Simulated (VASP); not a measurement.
# InAs (F-43m) in VASP: further runs

The runs below take InAs through single point, relaxation of cell and atoms, with LDA.

Everything below comes from runs of VASP 6.6.1. Logs are shortened: lines on timing, memory, paths and dates and some standing lists are left out, and cuts for length are marked.

### Step 1. The cell of the first run

It takes space group F-43m (No. 216, cubic). The conventional cell has a = 6.026 Å, b = 6.026 Å, c = 6.026 Å, α = 90.00°, β = 90.00°, γ = 90.00°. In (site symmetry -43m) has 4 As at 2.61 Å within 3.4 Å. Within 3.4 Å of As (site symmetry -43m) lie 4 In at 2.61 Å.

### Step 2. Single point, LDA

The input, INCAR:

```
SYSTEM = InAs
PREC = Accurate
ENCUT = 500
EDIFF = 1E-6
ISMEAR = 0
SIGMA = 0.1
LREAL = .FALSE.
LASPH = .TRUE.
NELM = 120
ALGO = Normal
ISIF = 2
LWAVE = .FALSE.
LCHARG = .FALSE.
NBANDS = 16
GGA_COMPAT = .FALSE.
```

The input, KPOINTS:

```
regular mesh
0
G
  12 12 12
  0 0 0
```

The input, POSCAR:

```
InAs
1.0
    0.0000000000      3.0129536351      3.0129536351
    3.0129536351      0.0000000000      3.0129536351
    3.0129536351      3.0129536351      0.0000000000
In As
1 1
Direct
    0.0000000000      0.0000000000      0.0000000000
    0.2500000000      0.2500000000      0.2500000000
```

Potentials or basis: VASP PAW LDA potentials, release 64 (In_d, As).

Command:

```bash
$ cat potpaw_LDA.64/In_d/POTCAR potpaw_LDA.64/As/POTCAR > POTCAR
$ mpirun -np 1 vasp_std > vasp.out
```

OUTCAR:

```text
SYSTEM = InAs
   PREC = Accurate
   ENCUT = 500
   EDIFF = 1E-6
   ISMEAR = 0
   LREAL = .FALSE.
   LASPH = .TRUE.
   NELM = 120
   ISIF = 2

 ion  position               nearest neighbor table
   1  0.000  0.000  0.000-   2 2.61   2 2.61   2 2.61   2 2.61
   2  0.250  0.250  0.250-   1 2.61   1 2.61   1 2.61   1 2.61

  LATTYP: Found a face centered cubic cell.
 ALAT       =     6.0259072702

  Lattice vectors:

 A1 = (   0.0000000000,   3.0129536351,   3.0129536351)
 A2 = (   3.0129536351,   0.0000000000,   3.0129536351)
 A3 = (   3.0129536351,   3.0129536351,   0.0000000000)

Analysis of symmetry for initial positions (statically):
=====================================================================
 Subroutine PRICEL returns:
 Original cell was already a primitive cell.

 Routine SETGRP: Setting up the symmetry group for a
 face centered cubic supercell.

 Subroutine GETGRP returns: Found 24 space group operations
 (whereof 24 operations were pure point group operations)
 out of a pool of 48 trial point group operations.

The static configuration has the point symmetry T_d .

Analysis of symmetry for dynamics (positions and initial velocities):
=====================================================================
 Subroutine PRICEL returns:
 Original cell was already a primitive cell.

 Routine SETGRP: Setting up the symmetry group for a
 face centered cubic supercell.

 Subroutine GETGRP returns: Found 24 space group operations
 (whereof 24 operations were pure point group operations)
 out of a pool of 48 trial point group operations.

The dynamic configuration has the point symmetry T_d .

 Subroutine INISYM returns: Found 24 space group operations
 (whereof 24 operations are pure point group operations),
 and found     1 'primitive' translations

----------------------------------------------------------------------------------------

                                     Primitive cell

  volume of cell :      54.7025

  direct lattice vectors                    reciprocal lattice vectors
     0.000000000  3.012953635  3.012953635    -0.165950114  0.165950114  0.165950114
     3.012953635  0.000000000  3.012953635     0.165950114 -0.165950114  0.165950114
     3.012953635  3.012953635  0.000000000     0.165950114  0.165950114 -0.165950114

  length of vectors
     4.260959894  4.260959894  4.260959894     0.287434029  0.287434029  0.287434029

  position of ions in fractional coordinates (direct lattice)
     0.000000000  0.000000000  0.000000000
     0.250000000  0.250000000  0.250000000

  ion indices of the primitive-cell ions
   primitive index   ion index
                 1           1
                 2           2

----------------------------------------------------------------------------------------

 KPOINTS: regular mesh

Automatic generation of k-mesh.
 Grid dimensions read from file:
 generate k-points for:   12   12   12

 Generating k-lattice:

  Cartesian coordinates                     Fractional coordinates (reciprocal lattice)
    -0.013829176  0.013829176  0.013829176     0.083333333  0.000000000  0.000000000
     0.013829176 -0.013829176  0.013829176     0.000000000  0.083333333  0.000000000
     0.013829176  0.013829176 -0.013829176     0.000000000  0.000000000  0.083333333

  Length of vectors
     0.023952836  0.023952836  0.023952836

  Shift w.r.t. Gamma in fractional coordinates (k-lattice)
     0.000000000  0.000000000  0.000000000

 Subroutine IBZKPT returns following result:
 ===========================================

 Found     72 irreducible k-points:

 Following reciprocal coordinates:
            Coordinates               Weight
  0.000000  0.000000  0.000000      1.000000
  0.083333  0.000000  0.000000      8.000000
  0.166667  0.000000  0.000000      8.000000
  0.250000  0.000000  0.000000      8.000000
  0.333333  0.000000  0.000000      8.000000
  0.416667  0.000000  0.000000      8.000000
[... 16 lines left out ...]
  0.500000  0.166667  0.000000     24.000000
 -0.416667  0.166667  0.000000     24.000000
 [... further k-points ...]
   k-points           NKPTS =     72   k-points in BZ     NKDIM =     72   number of bands    NBANDS=     16
   number of dos      NEDOS =    301   number of ions     NIONS =      2
   total plane-waves  NPLWV =  32768
   dimension x,y,z NGX =    32 NGY =   32 NGZ =   32
   dimension x,y,z NGXF=    64 NGYF=   64 NGZF=   64
   ions per type =               1   1
   NGX,Y,Z   is equivalent  to a cutoff of  12.49, 12.49, 12.49 a.u.
   NGXF,Y,Z  is equivalent  to a cutoff of  24.97, 24.97, 24.97 a.u.
 SYSTEM =  InAs
   PREC   = accura    normal or accurate (medium, high low for compatibility)
   ISTART =      0    job   : 0-new  1-cont  2-samecut
   ICHARG =      2    charge: 1-file 2-atom 10-const
   ISPIN  =      1    spin polarized calculation?
   LNONCOLLINEAR =      F non collinear calculations
   LSORBIT =      F    spin-orbit coupling
   LASPH  =      T    aspherical Exc in radial PAW
   ENCUT  =  500.0 eV  36.75 Ry    6.06 a.u.   7.77  7.77  7.77*2*pi/ulx,y,z
   NELM   =    120;   NELMIN=  2; NELMDL= -5     # of ELM steps
   EDIFF  = 0.1E-05   stopping-criterion for ELM
   LREAL  =      F    real-space projection
   EDIFFG = 0.1E-04   stopping-criterion for IOM
   NSW    =      0    number of steps for IOM
   IBRION =     -1    ionic relax: 0-MD 1-quasi-New 2-CG
   NFREE  =      0    steps in history (QN), initial steepest desc. (CG)
   ISIF   =      2    stress and relaxation
   ISYM   =      2    0-nonsym 1-usesym 2-fastsym
   POTIM  = 0.5000    time-step for ionic-motion
   TEBEG  =    0.0;   TEEND  =   0.0 temperature during run
   PSTRESS=    0.0 pullay stress
   NELECT =      18.0000    total number of electrons
   NUPDOWN=      -1.0000    fix difference up-down
   EMIN   =  10.00;   EMAX   =-10.00  energy-range for DOS
   EFERMI =   0.00;   METHOD = LEGACY
   ISMEAR =     0;   SIGMA  =   0.10  broadening in eV -4-tet -1-fermi 0-gaus
   EFERMI_NEDOS =   21; number of points for ismear=-14 and -15
   IALGO  =     38    algorithm
   IMIX   =      4    mixing-type and parameters
     AMIX     =   0.40;   BMIX     =  1.00
     AMIX_MAG =   1.60;   BMIX_MAG =  1.00
  volume/ion in A,a.u.               =      27.35       184.58
  Fermi-wavevector in a.u.,A,eV,Ry     =   1.130221  2.135807 17.380063  1.277399
  Thomas-Fermi vector in A             =   2.266916
   LORBIT       =      0    0 simple, 1 ext, 2 COOP (PROOUT), +10 PAW based schemes
   GGA     = CA    functional components
   LHFCALC =     F    Hartree Fock is set to
   AEXX    =    0.0000 exact exchange contribution
   IVDW    =     0    specifies the selected vdW correction
   LEPSILON=     F    determine dielectric tensor
   LRPA    =     F    only Hartree local field effects (RPA)
 non-spin polarized calculation
 Gauss-broadening in eV      SIGMA  =   0.10
  energy-cutoff  :      500.00
  volume of cell :       54.70
 maximum number of plane-waves:      1411
   NGX = 15   NGY = 15   NGZ = 15

 number of electron      17.9999992 magnetization

 Free energy of the ion-electron system (eV)
  ---------------------------------------------------
  ext. energy  EPLUGINS =         0.00000000
  ---------------------------------------------------
  free energy    TOTEN  =        -9.02983925 eV

  energy without entropy =       -9.02969014  energy(sigma->0) =       -9.02976470

 E-fermi :   4.5028     XC(G=0):  -9.4573

 val. band max:        4.4452403449   @ k =   0.0000   0.0000   0.0000
 cond. band min:       5.1885794403   @ k =   0.0833   0.0000   0.0000
 fundamental gap:      0.7433390954
 Fermi energy:         4.5027952707

 k-point     1 :       0.0000    0.0000    0.0000
  band No.  band energies     occupation
      1      -9.9334      2.00000
      2      -9.9334      2.00000
      3      -9.9334      2.00000
      4      -9.8003      2.00000
      5      -9.8003      2.00000
      6      -7.5375      2.00000
[... 8 lines left out ...]
     15      14.1908      0.00000
     16      14.1908      0.00000

 k-point     2 :       0.0833    0.0000    0.0000
  band No.  band energies     occupation
      1      -9.9436      2.00000
      2      -9.9305      2.00000
      3      -9.9305      2.00000
      4      -9.8004      2.00000
      5      -9.8004      2.00000
      6      -7.4629      2.00000
[... 8 lines left out ...]
     15      13.5499      0.00000
     16      13.5499      0.00000

 k-point     3 :       0.1667    0.0000    0.0000
  band No.  band energies     occupation
      1      -9.9704      2.00000
      2      -9.9230      2.00000
      3      -9.9230      2.00000
      4      -9.8004      2.00000
      5      -9.8004      2.00000
      6      -7.2474      2.00000
[... 8 lines left out ...]
     15      13.0295      0.00000
     16      13.0295      0.00000

 k-point     4 :       0.2500    0.0000    0.0000
  band No.  band energies     occupation
      1     -10.0048      2.00000
      2      -9.9139      2.00000
      3      -9.9139      2.00000
      4      -9.7991      2.00000
      5      -9.7991      2.00000
      6      -6.9173      2.00000
[... 8 lines left out ...]
     15      12.9904      0.00000
     16      12.9904      0.00000
[... 324 lines left out ...]
 k-point    22 :       0.4167    0.1667    0.0000
  band No.  band energies     occupation
      1     -10.0650      2.00000
      2      -9.8942      2.00000
      3      -9.8876      2.00000
      4      -9.8105      2.00000
      5      -9.7882      2.00000
      6      -6.1966      2.00000
[... 8 lines left out ...]
     15      14.4828      0.00000
     16      15.2365      0.00000

 k-point    23 :       0.5000    0.1667    0.0000
  band No.  band energies     occupation
      1     -10.0765      2.00000
      2      -9.8931      2.00000
      3      -9.8857      2.00000
      4      -9.8052      2.00000
      5      -9.7896      2.00000
      6      -5.9146      2.00000
[... 8 lines left out ...]
     15      14.7782      0.00000
     16      15.3035      0.00000

 k-point    24 :      -0.4167    0.1667    0.0000
  band No.  band energies     occupation
      1     -10.0763      2.00000
      2      -9.8936      2.00000
      3      -9.8872      2.00000
      4      -9.7999      2.00000
      5      -9.7940      2.00000
      6      -5.8700      2.00000
[... 8 lines left out ...]
     15      14.1245      0.00000
     16      14.4990      0.00000

 [... further k-points ...]

------------------------ aborting loop because EDIFF is reached ----------------------------------------

  FORCE on cell =-STRESS in cart. coord.  units (eV):
  Direction    XX          YY          ZZ          XY          YZ          ZX
  --------------------------------------------------------------------------------------
  -------------------------------------------------------------------------------------
  Total        0.0505324      0.0505324      0.0505324     -0.0000000     -0.0000000      0.0000000
  in kB        1.4800392      1.4800392      1.4800392     -0.0000000     -0.0000000      0.0000000
  external PRESSURE =       1.4800392 kB  Pullay stress =       0.0000000 kB

 VOLUME and BASIS-vectors are now :
 -----------------------------------------------------------------------------
  energy-cutoff  :      500.00
  volume of cell :       54.70
      direct lattice vectors                 reciprocal lattice vectors
     0.000000000  3.012953635  3.012953635    -0.165950114  0.165950114  0.165950114
     3.012953635  0.000000000  3.012953635     0.165950114 -0.165950114  0.165950114
     3.012953635  3.012953635  0.000000000     0.165950114  0.165950114 -0.165950114

 POSITION                                       TOTAL-FORCE (eV/Angst)
 -----------------------------------------------------------------------------------
      0.00000      0.00000      0.00000         0.000000      0.000000      0.000000
      1.50648      1.50648      1.50648        -0.000000     -0.000000     -0.000000
 -----------------------------------------------------------------------------------
    total drift:                               -0.000000     -0.000000     -0.000000

  FREE ENERGIE OF THE ION-ELECTRON SYSTEM (eV)
  ---------------------------------------------------
  free  energy   TOTEN  =        -9.0298392537 eV

  energy  without entropy=       -9.0296901448  energy(sigma->0) =       -9.02976470
```

Wall time 54 s (1 thread of Intel Xeon 8481C, shared host); peak memory 0.19 GiB.

What came out:

- Free energy: -9.0298 eV
- Pressure: 0.1 GPa
- Band gap on the k mesh: zero (filled and empty bands touch)

Levels at points of the mesh, in eV from the Fermi level:
| k point | band 7 | band 8 | band 9 | band 10 | band 11 | band 12 |
| --- | --- | --- | --- | --- | --- | --- |
| (0.00, 0.00, 0.00) | -0.40 | -0.06 | -0.06 | -0.06 | 3.77 | 3.77 |
| (0.50, 0.00, 0.00) | -5.95 | -1.07 | -1.07 | 0.77 | 4.56 | 4.56 |
| (0.50, 0.50, 0.00) | -6.02 | -2.44 | -2.44 | 1.35 | 1.90 | 9.01 |

Caveat: semilocal functionals underestimate gaps, and a narrow one can read as zero; spin-orbit coupling is left out, which moves the levels of the heavy elements.

[end of part 1 of 2]

The gap in the log of VASP goes by the Fermi energy; the results here count the filled bands.